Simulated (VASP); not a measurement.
Here is a VASP 6.6.1 calculation.

INCAR

```
PREC     = Accurate       # precision mode
ENCUT    = 820            # plane-wave cutoff, eV
EDIFF    = 1E-6           # SCF threshold, eV
ISMEAR   = -1             # smearing method
SIGMA    = 0.05           # smearing width, eV
LREAL    = False          # projectors in reciprocal space
LASPH    = True           # aspherical terms in the spheres
NELM     = 120            # most SCF steps
ALGO     = Normal         # electronic algorithm
ISIF     = 2              # what is computed and relaxed
LWAVE    = False          # write WAVECAR
LCHARG   = True           # write CHGCAR
GGA      = B5             # functional
ALDAX    = 1.0          
AGGAX    = 1.0          
AGGAC    = 1.0          
ALDAC    = 0.0          
LELF     = True           # ELF
LVHAR    = True         
NBANDS   = 20             # bands
GGA_COMPAT= False
```

KPOINTS

```
regular mesh
0
Gamma
  11 11 11
```

The input POSCAR:

```
CuO
1.0
    0.0000000000      2.1444126677      2.1444126677
    2.1444126677      0.0000000000      2.1444126677
    2.1444126677      2.1444126677      0.0000000000
Cu O
1 1
Direct
    0.0294977200      0.0281008700      0.9080259900
    0.4705022800      0.4718991300      0.5919740100
```

Potentials or basis: VASP PAW PBE potentials, release 64 (Cu_sv_GW, O).

Command:

```console
$ cat potpaw_PBE.64/Cu_sv_GW/POTCAR potpaw_PBE.64/O/POTCAR > POTCAR
$ mpirun -np 1 vasp_std > vasp.out
```

(1) What does it give for the band gap on the k mesh?

(2) Predict the pressure.

(3) What does it give for the largest force?

## Answers

(1) zero (an odd number of electrons rules out a gap without spin polarisation).

(2) 17.1 GPa.

(3) 0.797 eV/Å.

Caveat: the cell stands under pressure; the PAW data sets were made with another functional, which shifts forces and pressure a little; an odd number of electrons without spin polarisation forces a metal; a magnetic or distorted state may lie lower; semilocal functionals often make such compounds metallic where correlation or magnetic order opens a gap, which also shifts bond lengths.

Time and hardware: the BLYP single point behind this (2 atoms in its input) took 8.9 min of wall time on one MPI rank of Intel Xeon Platinum 8375C (Ice Lake). The host was shared with other jobs.
